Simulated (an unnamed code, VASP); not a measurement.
Two plane-wave programs on TaN

Contents of INCAR:

```
SYSTEM = TaN
PREC     = Accurate       ! precision mode
ENCUT    = 600            ! plane-wave cutoff, eV
EDIFF    = 1E-6           ! SCF threshold, eV
ISMEAR   = 0              ! smearing method
SIGMA    = 0.15           ! smearing width, eV
LREAL    = .False.        ! projectors in reciprocal space
LASPH    = .True.         ! aspherical terms in the spheres
NELM     = 120            ! most SCF steps
ALGO     = Normal         ! electronic algorithm
ISIF     = 2              ! what is computed and relaxed
LWAVE    = .False.        ! write WAVECAR
LCHARG   = .False.        ! write CHGCAR
GGA      = CA             ! functional
NBANDS   = 16             ! bands
GGA_COMPAT= .False.
```

File KPOINTS:

```
Automatic mesh
0
Gamma
  18 18 18
  0 0 0
```

File POSCAR:

```
TaN
1.0
    0.0000000000      2.2101387059      2.2101387059
    2.2101387059      0.0000000000      2.2101387059
    2.2101387059      2.2101387059      0.0000000000
Ta N
1 1
Direct
    0.4956556505      0.5043443495      0.5043443495
    0.0561219980     -0.0561219980     -0.0561219980
```

Input for the unnamed code:

```yaml
crystal:
  lattice:
    - [0.0, 2.2101387059, 2.2101387059]
    - [2.2101387059, 0.0, 2.2101387059]
    - [2.2101387059, 2.2101387059, 0.0]
  atoms:
    - { symbol: Ta, position: [0.4956556505, 0.5043443495, 0.5043443495] }
    - { symbol: "N", position: [0.056121998, -0.056121998, -0.056121998] }
basis:
  ecutwfc: 520.0
kpoints:
  mp_grid: { grid: [18, 18, 18] }
hamiltonian:
  xc: lda
  pseudopotentials: { kind: paw, paw: { folder: soft_1 } }
scf:
  occupations: { method: gaussian, width: 0.15 }
output:
  forces: true
  stress: true
  eigenvalues: true
```

Change from the starting cell: mode 4 frozen in at -0.244 Å, equal normal strain along x, y and z +0.0167.

Alike in both runs: task single point; functional LDA; k mesh 18 × 18 × 18; occupations gaussian, width 0.15 eV; no spin polarisation.

|  | VASP | unnamed code |
| --- | --- | --- |
| version | VASP 6.6.1 | unnamed code |
| potentials or method | VASP PAW LDA potentials, release 64 (Ta_sv_GW, N), cutoff 600 eV | scalar-relativistic, plane waves, PAW |
| valence electrons in the cell | 18 | 18 |

The unnamed code gave:

- gap on the k mesh at the Fermi level (eV): none
- pressure (GPa): -4.9
- traceless stress, the component that is largest in VASP (GPa): 21.38
- rms of the force components (eV/Å): 1.562

Task: Estimate VASP's values.

Result: gap on the k mesh at the Fermi level (eV): none; pressure (GPa): -3.6; traceless stress, the component that is largest in VASP (GPa): 21.69; rms of the force components (eV/Å): 1.593.

LDA's correlation is that of Perdew and Zunger in VASP and of Perdew and Wang (1992) in the unnamed code. Atom by atom the forces differ by 0.031 eV/Å (rms over components). A gap of «none» marks a metal or a gap that the smearing closes.

Neither program's run includes spin-orbit coupling.

Time and hardware:

|  | unnamed code | VASP |
| --- | --- | --- |
| wall time | 13 s | not given |
| run on | 1 thread | 1 core |
| processor | AMD EPYC 7R43 (Zen 3) | Intel Xeon Platinum 8375C (Ice Lake) |
| launch command | `dft run input.yaml --threads 1 --pin off --max-ram 2048MiB --backend cpu --events-out ev --progress --plain --runs-dir out` | `mpirun -np 1 vasp_std > vasp.out` |

Each time is that of a single run on a shared host, so it is rough. A time includes anything else that the run computed. The unnamed code was a development build. These times show the scale of the cost.
